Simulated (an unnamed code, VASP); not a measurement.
# Ge in VASP and in the unnamed code

The input INCAR:

```
SYSTEM = Ge
ALGO = Normal ; EDIFF = 1E-6
ENCUT = 520 ; ISIF = 2
ISMEAR = -1 ; LASPH = .TRUE.
LCHARG = .FALSE. ; LREAL = .FALSE.
LWAVE = .FALSE. ; NBANDS = 28
NELM = 80 ; PREC = Accurate
SIGMA = 0.1
```

File KPOINTS:

```
k-points
0
G
  9 9 13
  0 0 0
```

Contents of POSCAR:

```
Ge
1.0
    4.8578613603      0.0000000000      0.0000000000
   -2.4289306802      4.2070313461      0.0000000000
    0.0000000000      0.0000000000      2.7447566944
Ge
3
Direct
    1.0000000000      0.0000000000      1.0000000000
    0.3333333333      0.6666666667      0.5000000000
    0.6666666667      0.3333333333      0.5000000000
```

Input for the unnamed code:

```yaml
crystal:
  lattice:
    - [4.8578613603, 0.0, 0.0]
    - [-2.4289306802, 4.2070313461, 0.0]
    - [0.0, 0.0, 2.7447566944]
  atoms:
    - { symbol: Ge, position: [1.0, 0.0, 1.0] }
    - { symbol: Ge, position: [0.3333333333, 0.6666666667, 0.5] }
    - { symbol: Ge, position: [0.6666666667, 0.3333333333, 0.5] }
hamiltonian:
  xc: lda
  pseudopotentials:
    kind: paw
    paw:
      Ge: "pseudopotentials/Ge.paw"
basis:
  ecutwfc: 420
  fft_grid_basis: typed
kpoints:
  mp_grid: { grid: [9, 9, 13], shift: [0, 0, 0] }
magnetization:
  spin_polarized: false
scf:
  occupations: { method: fermi_dirac, width: 0.1 }
  lower_state_search: "off"
output:
  stress: true
```

Alike in both runs: task single point; functional LDA; k mesh 9 × 9 × 13; occupations fermi-dirac, width 0.1 eV; no spin polarisation.

|  | VASP | unnamed code |
| --- | --- | --- |
| version | VASP 6.6.1 | unnamed code |
| potentials or method | VASP PAW LDA potentials, release 64 (Ge_d), cutoff 520 eV | plane waves (420 eV) with PAW, scalar-relativistic |
| valence electrons in the cell | 42 | 42 |

VASP gave:

| Item | Value |
| --- | --- |
| pressure (GPa) | -2.9 |
| traceless stress, the component that is largest in VASP (GPa) | 3.41 |

Estimate the unnamed code's values.

pressure (GPa): -2.9; traceless stress, the component that is largest in VASP (GPa): 3.39.

LDA's correlation is that of Perdew and Zunger in VASP and of Perdew and Wang (1992) in the unnamed code.

Cost of the runs:

|  | VASP | unnamed code |
| --- | --- | --- |
| wall time | not given | 3.3 s |
| run on | 1 core | 2 threads |
| processor | Intel Xeon Platinum 8259CL (Skylake/Cascade Lake) | Arm Neoverse V1 |
| launch command | `mpirun -np 1 vasp_std > vasp.out` | not recorded |

Each time is that of a single run on a shared host, so it is rough. A time includes anything else that the run computed. The unnamed code was a development build.
